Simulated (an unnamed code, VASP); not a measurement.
Mg in VASP and in the unnamed code

```
Mg
1.0
     3.17202    0.00000    0.00000
    -1.58601    2.74705    0.00000
     0.00000    0.00000    5.14120
Mg
2
Direct
  0.37553 0.69756 0.25000
  0.66667 0.33333 0.75000
```

Alike in both runs: task electric field gradients; functional r2SCAN; k mesh 15 × 15 × 8; occupations fermi-dirac, width 0.08 eV; no spin polarisation.

|  | VASP | unnamed code |
| --- | --- | --- |
| version | VASP 6.6.1 | unnamed code |
| potentials or method | VASP PAW PBE potentials, release 64 (Mg), cutoff 520 eV | all-electron PAW with datasets made for the crystal, scalar-relativistic |

|  | VASP | unnamed code | unnamed code less VASP |
| --- | --- | --- | --- |
| pressure (GPa) | 0.1 | 0.3 | +0.26 |
| traceless stress, the component that is largest in VASP (GPa) | 0.52 | 0.53 | +0.004 |
| rms of the force components (eV/Å) | 0.051 | 0.051 | +0.0002 |
| size of Vzz on the site where it differs most (V/Å²) | 1.5 | 1.6 | +0.13 |

VASP's potentials were made for PBE, not for r2SCAN. Atom by atom the forces differ by 0.000 eV/Å (rms over components). The unnamed code ran all-electron here, and VASP with PAW potentials.
